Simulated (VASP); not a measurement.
Wanted: the native input for a VASP 6.6.1 run.

```
Task                   : single point
Functional             : PBE
Potentials or basis    : VASP PAW PBE potentials, release 64 (Hf_pv, O, Co, H)
Cutoff                 : 520 eV
k mesh                 : 1 × 1 × 1
Occupations            : fermi-dirac, width 0.01 eV
Spin                   : no spin polarisation
Dipole correction      : no
Further INCAR settings : LREAL = Auto; ALGO = Normal; EDIFF = 1e-06; NBANDS = 406
```

The structure of Hf31CoHO64 (a cell with a defect) lies in POSCAR:

```
Hf31CoHO64
1.0
   10.3232443365      0.0000000000     -0.0100672117
    0.0000000000     10.4249879531      0.0000000000
   -1.7858212373      0.0000000000     10.5551946600
Hf O Co H
31 64 1 1
Direct
    0.1358316627      0.2283848929      0.3551568353
    0.3607294780      0.4760134409      0.3967462779
    0.3598542029      0.2711324832      0.1452712792
    0.1377685355      0.0220286223      0.1051697388
    0.1356210919      0.2299982682      0.8541934936
    0.3617348580      0.4792415030      0.8961692230
    0.3627646150      0.2727298947      0.6462046845
    0.1324901426      0.0247483034      0.6061872077
    0.1366793974      0.7275227691      0.3552489986
    0.3604082288      0.9771932141      0.3968949321
    0.3621704579      0.7713142991      0.1468152825
    0.1366989473      0.5211631624      0.1050779493
    0.1368529502      0.7293930810      0.8567121329
    0.3641604596      0.9781049493      0.8955817334
    0.3523856475      0.7732526580      0.6459248810
    0.1358139282      0.5208987554      0.6049914905
    0.6344146290      0.2267062740      0.3538076704
    0.8584912369      0.4794961150      0.3994734578
    0.8621102294      0.2731651796      0.1467387172
    0.6383158188      0.0224074184      0.1051511439
    0.6371990406      0.2323802600      0.8542573757
    0.8588240086      0.4833486697      0.8942633934
    0.8555353137      0.2782435826      0.6486917432
    0.6372773438      0.0227664822      0.6057363345
    0.6384561622      0.7269719207      0.3565931508
    0.8608805520      0.9780439121      0.3987865030
    0.8625704826      0.7727937205      0.1489914809
    0.6363304400      0.5202829544      0.1067408197
    0.6438375468      0.7282739064      0.8612820262
    0.8625992689      0.9807606939      0.8963992475
    0.8596866990      0.7663292161      0.6507428866
    0.2236606277      0.3716277948      0.4894145991
    0.2741320185      0.1204384156      0.2625527120
    0.2752307438      0.1280757225      0.0120415067
    0.2224182931      0.3774148299      0.2389973719
    0.0325708686      0.1644239862      0.1761169223
    0.4653312810      0.4133235997      0.0749239514
    0.4638756257      0.3345333706      0.3239744279
    0.0312218677      0.0862927774      0.4260896578
    0.2233997456      0.3718533277      0.9889945575
    0.2735715317      0.1220185688      0.7628849930
    0.2739627936      0.1280054508      0.5127813040
    0.2234594294      0.3802508506      0.7389609978
    0.0298707700      0.1665362165      0.6763930340
    0.4668206921      0.4122784724      0.5733903364
    0.4644020836      0.3353258766      0.8260124390
    0.0321264844      0.0891725464      0.9272253631
    0.2231455762      0.8711261198      0.4905822003
    0.2751963295      0.6206229875      0.2634918637
    0.2764340768      0.6287806097      0.0131785921
    0.2242724185      0.8780285573      0.2396721615
    0.0332053452      0.6645606111      0.1765490715
    0.4681627155      0.9118994564      0.0742993670
    0.4658225957      0.8339163157      0.3268795136
    0.0303897397      0.5868362254      0.4263103587
    0.2254356767      0.8722341209      0.9892375004
    0.2769239613      0.6232416856      0.7619381778
    0.2735359445      0.6284449851      0.5127072541
    0.2238911230      0.8798980641      0.7383692776
    0.0342000613      0.6641691458      0.6767101993
    0.4687023160      0.9064328105      0.5752388696
    0.4667978296      0.8330837571      0.8210427895
    0.0353225814      0.5867575639      0.9269935092
    0.7138047224      0.3723277447      0.4890647703
    0.7736405455      0.1210874032      0.2628687810
    0.7749332251      0.1298095838      0.0130285740
    0.7230398776      0.3785950833      0.2398639471
    0.5311930074      0.1626125817      0.1746227363
    0.9650994102      0.4155732883      0.0766096012
    0.9644093153      0.3362587513      0.3277091144
    0.5313901684      0.0838552868      0.4254112818
    0.7232141847      0.3726760039      0.9884896031
    0.7742233437      0.1253836191      0.7628550458
    0.7726168792      0.1307355578      0.5124649345
    0.7228519093      0.3909304486      0.7349096547
    0.5319819208      0.1629928154      0.6751151902
    0.9643498220      0.4136776966      0.5752845653
    0.9643169559      0.3393187092      0.8261772137
    0.5342860897      0.0863840143      0.9243775631
    0.7238027682      0.8675121325      0.4908207424
    0.7756802166      0.6224564157      0.2676643415
    0.7728165373      0.6284271634      0.0209192074
    0.7236974294      0.8784405905      0.2403239351
    0.5325983675      0.6623773887      0.1770209312
    0.9663807089      0.9146464327      0.0765294691
    0.9665428998      0.8369256674      0.3274916385
    0.5351369927      0.5804987391      0.4249987378
    0.7259454377      0.8715319163      0.9901148466
    0.7915507177      0.6411517401      0.7842779053
    0.7681850277      0.6203463594      0.5212272335
    0.7226439844      0.8815765947      0.7395369659
    0.5457454564      0.6579797934      0.6614898340
    0.9639673339      0.9141638342      0.5775163220
    0.9706157619      0.8421434635      0.8262490988
    0.5336937382      0.5857139747      0.9226326193
    0.6265208242      0.5029379724      0.5736129997
    0.5795060582      0.7225182824      0.6089071910
```

One way to write it, as run:

INCAR

```
SYSTEM = Hf31CoHO64
  PREC = Accurate
  ENCUT = 520
  EDIFF = 1E-6
  ISMEAR = -1
  SIGMA = 0.01
  LREAL = Auto
  LASPH = .True.
  NELM = 120
  ALGO = Normal
  ISIF = 2
  LWAVE = .False.
  LCHARG = .False.
  GGA = PE
  NBANDS = 406
  GGA_COMPAT = .False.
```

KPOINTS

```
Automatic mesh
0
Gamma
  1 1 1
  0 0 0
```

Potentials or basis: VASP PAW PBE potentials, release 64 (Hf_pv, O, Co, H).

The run is started by

```sh
$ cat potpaw_PBE.64/Hf_pv/POTCAR potpaw_PBE.64/O/POTCAR potpaw_PBE.64/Co/POTCAR potpaw_PBE.64/H/POTCAR > POTCAR
$ mpirun -np 1 vasp_gam > vasp.out
```

It gave:

The pressure is -3.6 GPa, the largest force is 0.190 eV/Å and the band gap on the k mesh is 1.25 eV.

Caveat: the k points lie up to 0.62 Å⁻¹ apart; spin-orbit coupling is left out, which moves the levels of the heavy elements; the run has no spin polarisation.

It took 69 min on 1 thread of Intel Xeon 8259CL (shared host), peak memory 1.1 GiB.
